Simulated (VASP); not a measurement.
# Co2Si3 (P-3m1) in VASP: relaxation of cell and atoms with PBE

Aim: the relaxation of cell and atoms of Co2Si3 with PBE.

Program: VASP 6.6.1. These are calculated values, not measurements. Logs are shortened: lines on timing, memory, paths and dates and some standing lists are left out, and cuts for length are marked.

**1. The cell of the first run**

The structure is trigonal, space group P-3m1 (No. 164). The conventional cell has a = 3.836 Å, b = 3.836 Å, c = 4.685 Å, α = 90.00°, β = 90.00°, γ = 120.00°. Co (site symmetry 3m) has 8 Si at 2.28 to 2.40 Å and 3 Co at 2.66 Å within 3.0 Å. Within 3.1 Å of Si (site symmetry -3m) lie 6 Co at 2.34 Å and 6 Si at 2.77 Å. Within 3.0 Å of Si (site symmetry 3m) lie 5 Co at 2.28 to 2.40 Å and 6 Si at 2.60 to 2.77 Å.

**2. Relaxation of cell and atoms, PBE**

File INCAR:

```
PREC     = Accurate       # precision mode
ENCUT    = 600            # plane-wave cutoff, eV
EDIFF    = 1E-6           # SCF threshold, eV
ISMEAR   = 0              # smearing method
SIGMA    = 0.1            # smearing width, eV
LREAL    = F              # projectors in reciprocal space
LASPH    = T              # aspherical terms in the spheres
NELM     = 60             # most SCF steps
ALGO     = Normal         # electronic algorithm
ISIF     = 3              # what is computed and relaxed
LWAVE    = F              # write WAVECAR
LCHARG   = F              # write CHGCAR
GGA      = PE             # functional
IBRION   = 2              # ionic algorithm
NSW      = 100            # ionic steps
EDIFFG   = -0.01          # ionic threshold
```

File KPOINTS:

```
Automatic mesh
0
Gamma
  12 12 8
```

File POSCAR:

```
Co2Si3
1.0
    3.8358164900      0.0000000000      0.0000000000
   -1.9179082450      3.3219145246      0.0000000000
    0.0000000000      0.0000000000      4.6848755824
Co Si
2 3
Direct
    0.3333333333      0.6666666667      0.1582096384
    0.6666666667      0.3333333333      0.8417903616
    0.0000000000      0.0000000000      0.0000000000
    0.3333333333      0.6666666667      0.6450783458
    0.6666666667      0.3333333333      0.3549216542
```

Potentials or basis: VASP PAW PBE potentials, release 64 (Co, Si).

Launch:

```
$ cat potpaw_PBE.64/Co/POTCAR potpaw_PBE.64/Si/POTCAR > POTCAR
$ mpirun -np 1 vasp_std > vasp.out
```

OUTCAR:

```text
PREC = Accurate
   ENCUT = 600
   EDIFF = 1E-6
   ISMEAR = 0
   LREAL = F
   LASPH = T
   NELM = 60
   ISIF = 3
   GGA = PE
   IBRION = 2
   NSW = 100
   EDIFFG = -0.01

 ion  position               nearest neighbor table
   1  0.333  0.667  0.158-   4 2.28   3 2.34   3 2.34   3 2.34   5 2.40   5 2.40   5 2.40   4 2.40
                             2 2.66   2 2.66   2 2.66
   2  0.667  0.333  0.842-   5 2.28   3 2.34   3 2.34   3 2.34   4 2.40   4 2.40   4 2.40   5 2.40
                             1 2.66   1 2.66   1 2.66
   3  0.000  0.000  0.000-   1 2.34   2 2.34   2 2.34   1 2.34   2 2.34   1 2.34   4 2.77   5 2.77
                             5 2.77   4 2.77   4 2.77   5 2.77
   4  0.333  0.667  0.645-   1 2.28   2 2.40   2 2.40   2 2.40   1 2.40   5 2.60   5 2.60   5 2.60
                             3 2.77   3 2.77   3 2.77
   5  0.667  0.333  0.355-   2 2.28   1 2.40   1 2.40   1 2.40   2 2.40   4 2.60   4 2.60   4 2.60
                             3 2.77   3 2.77   3 2.77

  LATTYP: Found a hexagonal cell.
 ALAT       =     3.8358164900
 C/A-ratio  =     1.2213502900

  Lattice vectors:

 A1 = (   3.8358164900,   0.0000000000,   0.0000000000)
 A2 = (  -1.9179082450,   3.3219145246,   0.0000000000)
 A3 = (   0.0000000000,   0.0000000000,   4.6848755824)

Analysis of symmetry for initial positions (statically):
=====================================================================
 Subroutine PRICEL returns:
 Original cell was already a primitive cell.

 Routine SETGRP: Setting up the symmetry group for a
 hexagonal supercell.

 Subroutine GETGRP returns: Found 12 space group operations
 (whereof 12 operations were pure point group operations)
 out of a pool of 24 trial point group operations.

The static configuration has the point symmetry D_3d.

Analysis of symmetry for dynamics (positions and initial velocities):
=====================================================================
 Subroutine PRICEL returns:
 Original cell was already a primitive cell.

 Routine SETGRP: Setting up the symmetry group for a
 hexagonal supercell.

 Subroutine GETGRP returns: Found 12 space group operations
 (whereof 12 operations were pure point group operations)
 out of a pool of 24 trial point group operations.

The dynamic configuration has the point symmetry D_3d.

 Subroutine INISYM returns: Found 12 space group operations
 (whereof 12 operations are pure point group operations),
 and found     1 'primitive' translations

----------------------------------------------------------------------------------------

                                     Primitive cell

  volume of cell :      59.6959

  direct lattice vectors                    reciprocal lattice vectors
     3.835816490  0.000000000  0.000000000     0.260700689  0.150515613  0.000000000
    -1.917908245  3.321914525  0.000000000     0.000000000  0.301031225  0.000000000
     0.000000000  0.000000000  4.684875582     0.000000000  0.000000000  0.213452840

  length of vectors
     3.835816490  3.835816490  4.684875582     0.301031225  0.301031225  0.213452840

  position of ions in fractional coordinates (direct lattice)
     0.333333333  0.666666667  0.158209638
     0.666666667  0.333333333  0.841790362
     0.000000000  0.000000000  0.000000000
     0.333333333  0.666666667  0.645078346
     0.666666667  0.333333333  0.354921654

  ion indices of the primitive-cell ions
   primitive index   ion index
                 1           1
                 2           2
                 3           3
                 4           4
                 5           5

----------------------------------------------------------------------------------------

 KPOINTS: Automatic mesh

Automatic generation of k-mesh.
 Grid dimensions read from file:
 generate k-points for:   12   12    8

 Generating k-lattice:

  Cartesian coordinates                     Fractional coordinates (reciprocal lattice)
     0.021725057  0.012542968  0.000000000     0.083333333  0.000000000  0.000000000
     0.000000000  0.025085935  0.000000000     0.000000000  0.083333333  0.000000000
     0.000000000  0.000000000  0.026681605     0.000000000  0.000000000  0.125000000

  Length of vectors
     0.025085935  0.025085935  0.026681605

  Shift w.r.t. Gamma in fractional coordinates (k-lattice)
     0.000000000  0.000000000  0.000000000

 Subroutine IBZKPT returns following result:
 ===========================================

 Found    131 irreducible k-points:

 Following reciprocal coordinates:
            Coordinates               Weight
  0.000000  0.000000  0.000000      1.000000
  0.083333 -0.000000  0.000000      6.000000
  0.166667 -0.000000  0.000000      6.000000
  0.250000 -0.000000  0.000000      6.000000
  0.333333  0.000000  0.000000      6.000000
  0.416667 -0.000000  0.000000      6.000000
[... 16 lines left out ...]
  0.166667 -0.000000  0.125000      6.000000
  0.000000  0.166667  0.125000      6.000000
 [... further k-points ...]
   k-points           NKPTS =    131   k-points in BZ     NKDIM =    131   number of bands    NBANDS=     19
   number of dos      NEDOS =    301   number of ions     NIONS =      5
   total plane-waves  NPLWV =  40960
   dimension x,y,z NGX =    32 NGY =   32 NGZ =   40
   dimension x,y,z NGXF=    64 NGYF=   64 NGZF=   80
   ions per type =               2   3
   NGX,Y,Z   is equivalent  to a cutoff of  13.87, 13.87, 14.19 a.u.
   NGXF,Y,Z  is equivalent  to a cutoff of  27.74, 27.74, 28.39 a.u.
 SYSTEM =  unknown system
   PREC   = accura    normal or accurate (medium, high low for compatibility)
   ISTART =      0    job   : 0-new  1-cont  2-samecut
   ICHARG =      2    charge: 1-file 2-atom 10-const
   ISPIN  =      1    spin polarized calculation?
   LNONCOLLINEAR =      F non collinear calculations
   LSORBIT =      F    spin-orbit coupling
   LASPH  =      T    aspherical Exc in radial PAW
   ENCUT  =  600.0 eV  44.10 Ry    6.64 a.u.   7.66  7.66  9.36*2*pi/ulx,y,z
   NELM   =     60;   NELMIN=  2; NELMDL= -5     # of ELM steps
   EDIFF  = 0.1E-05   stopping-criterion for ELM
   LREAL  =      F    real-space projection
   EDIFFG = -.1E-01   stopping-criterion for IOM
   NSW    =    100    number of steps for IOM
   IBRION =      2    ionic relax: 0-MD 1-quasi-New 2-CG
   NFREE  =      1    steps in history (QN), initial steepest desc. (CG)
   ISIF   =      3    stress and relaxation
   ISYM   =      2    0-nonsym 1-usesym 2-fastsym
   POTIM  = 0.5000    time-step for ionic-motion
   TEBEG  =    0.0;   TEEND  =   0.0 temperature during run
   PSTRESS=    0.0 pullay stress
   NELECT =      30.0000    total number of electrons
   NUPDOWN=      -1.0000    fix difference up-down
   EMIN   =  10.00;   EMAX   =-10.00  energy-range for DOS
   EFERMI =   0.00;   METHOD = LEGACY
   ISMEAR =     0;   SIGMA  =   0.10  broadening in eV -4-tet -1-fermi 0-gaus
   EFERMI_NEDOS =   21; number of points for ismear=-14 and -15
   IALGO  =     38    algorithm
   IMIX   =      4    mixing-type and parameters
     AMIX     =   0.40;   BMIX     =  1.00
     AMIX_MAG =   1.60;   BMIX_MAG =  1.00
  volume/ion in A,a.u.               =      11.94        80.57
  Fermi-wavevector in a.u.,A,eV,Ry     =   1.301569  2.459608 23.049377  1.694081
  Thomas-Fermi vector in A             =   2.432694
   LORBIT       =      0    0 simple, 1 ext, 2 COOP (PROOUT), +10 PAW based schemes
   GGA     = PE    functional components
   LHFCALC =     F    Hartree Fock is set to
   AEXX    =    0.0000 exact exchange contribution
   IVDW    =     0    specifies the selected vdW correction
   LEPSILON=     F    determine dielectric tensor
   LRPA    =     F    only Hartree local field effects (RPA)
 conjugate gradient relaxation of ions
 non-spin polarized calculation
 Gauss-broadening in eV      SIGMA  =   0.10
  energy-cutoff  :      600.00
  volume of cell :       59.70
 maximum number of plane-waves:      2016
 NGX is ok and might be reduce to    32
   NGX = 15   NGY = 15   NGZ = 19

--------------------------------------- Ionic step        1  -------------------------------------------

 number of electron      29.9999998 magnetization

 Free energy of the ion-electron system (eV)
  ---------------------------------------------------
  ext. energy  EPLUGINS =         0.00000000
  ---------------------------------------------------
  free energy    TOTEN  =       -32.67732474 eV

  energy without entropy =      -32.66831907  energy(sigma->0) =      -32.67282190

------------------------ aborting loop because EDIFF is reached ----------------------------------------

  FORCE on cell =-STRESS in cart. coord.  units (eV):
  Direction    XX          YY          ZZ          XY          YZ          ZX
  --------------------------------------------------------------------------------------
  -------------------------------------------------------------------------------------
  Total        0.2433201      0.2433201     -0.3132789      0.0000000      0.0000000      0.0000000
  in kB        6.5304678      6.5304678     -8.4080908      0.0000000      0.0000000      0.0000000
  external PRESSURE =       1.5509483 kB  Pullay stress =       0.0000000 kB
[... 98 lines left out ...]
  FREE ENERGIE OF THE ION-ELECTRON SYSTEM (eV)
  ---------------------------------------------------
  free  energy   TOTEN  =       -32.6784704505 eV

  energy  without entropy=      -32.6694445236  energy(sigma->0) =      -32.67395749

[... ionic steps 4 to 15 ...]

--------------------------------------- Ionic step       16  -------------------------------------------

 number of electron      29.9999998 magnetization

------------------------ aborting loop because EDIFF is reached ----------------------------------------
[... 73 lines left out ...]
--------------------------------------- Ionic step       18  -------------------------------------------

 number of electron      29.9999999 magnetization

 Free energy of the ion-electron system (eV)
  ---------------------------------------------------
  ext. energy  EPLUGINS =         0.00000000
  ---------------------------------------------------
  free energy    TOTEN  =       -32.67872776 eV

  energy without entropy =      -32.66970359  energy(sigma->0) =      -32.67421567

 E-fermi :  11.6266     XC(G=0): -12.1889

 val. band max:       11.6173443186   @ k =   0.0833  -0.0000   0.2500
 cond. band min:      11.6442634789   @ k =   0.0000   0.1667   0.3750
 fundamental gap:      0.0269191603
 Fermi energy:        11.6265573691

 k-point     1 :       0.0000    0.0000    0.0000
  band No.  band energies     occupation
      1      -2.4598      2.00000
      2       3.2988      2.00000
      3       3.4407      2.00000
      4       6.4288      2.00000
      5       6.4288      2.00000
      6       7.7352      2.00000
[... 505 lines left out ...]
      6       6.8677      2.00000
[... 11 lines left out ...]
     18      14.3482      0.00000
     19      14.8262      0.00000

 [... further k-points ...]

------------------------ aborting loop because EDIFF is reached ----------------------------------------

  FORCE on cell =-STRESS in cart. coord.  units (eV):
  Direction    XX          YY          ZZ          XY          YZ          ZX
  --------------------------------------------------------------------------------------
  -------------------------------------------------------------------------------------
  Total        0.0088311      0.0088311      0.0183572      0.0000000      0.0000000      0.0000000
  in kB        0.2367590      0.2367590      0.4921527      0.0000000      0.0000000      0.0000000
  external PRESSURE =       0.3218903 kB  Pullay stress =       0.0000000 kB
[... 20 lines left out ...]
  FREE ENERGIE OF THE ION-ELECTRON SYSTEM (eV)
  ---------------------------------------------------
  free  energy   TOTEN  =       -32.6787277603 eV

  energy  without entropy=      -32.6697035878  energy(sigma->0) =      -32.67421567

 reached required accuracy - stopping structural energy minimisation
```

Run time: 7.1 min. Hardware: 1 thread of Intel Xeon 6975P-C (Granite Rapids), shared host; peak memory 0.33 GiB.

What came out:

| Property | Result |
| --- | --- |
| Free energy | -32.6787 eV |
| Relaxed volume | 11.95 Å³/atom |
| Relaxed cell | a = 3.846 Å, b = 3.846 Å, c = 4.664 Å, α = 90.00°, β = 90.00°, γ = 120.00° |
| Space group after relaxing (to 0.1 Å) | P-3m1 (No. 164) |
| Energy gained by relaxing | 0.3 meV/atom |
| Ionic steps | 18 |
| Pressure after relaxing | 0.0 GPa |
| Largest force after relaxing | 0.005 eV/Å |
| Band gap on the k mesh | zero (bands 15 and 16 overlap by 0.95 eV) |

Forces on the atoms (eV/Å):
```
Co   0.000  0.000 -0.005
Co   0.000  0.000  0.005
Si   0.000  0.000  0.000
Si   0.000  0.000 -0.003
Si   0.000  0.000  0.003
```

The path:
```tsv
step	energy change (eV)	largest force (eV/Å)	pressure (GPa)	volume (Å³)
1	0.0000	0.0119	0.16	59.70
2	-0.0011	0.0543	-0.12	59.80
3	-0.0011	0.0592	-0.18	59.80
4	-0.0014	0.0131	0.05	59.71
5	-0.0014	0.0133	-0.12	59.71
6	-0.0013	0.0035	0.26	59.65
7	-0.0014	0.0091	0.28	59.68
8	-0.0014	0.0121	0.20	59.70
9	-0.0014	0.0126	0.20	59.70
10	-0.0014	0.0131	0.18	59.71
11	-0.0014	0.0134	0.17	59.71
12	-0.0014	0.0135	-0.01	59.71
13	-0.0014	0.0132	0.22	59.71
14	-0.0014	0.0137	0.11	59.71
15	-0.0014	0.0136	0.14	59.71
16	-0.0014	0.0136	0.14	59.71
17	-0.0014	0.0135	0.14	59.71
18	-0.0014	0.0050	0.03	59.76
```

Final structure:
```
Co Si
1.0
     3.84645    0.00000    0.00000
    -1.92323    3.33112    0.00000
     0.00000    0.00000    4.66409
Co Si
2 3
Direct
  0.33333 0.66667 0.15738
  0.66667 0.33333 0.84262
  0.00000 0.00000 0.00000
  0.33333 0.66667 0.64513
  0.66667 0.33333 0.35487
```

Caveat: the run has no spin polarisation. Spin polarisation is off, so any magnetic state and its effect on volume and gap are missing.

The gap in the log of VASP goes by the Fermi energy; the results here count the filled bands.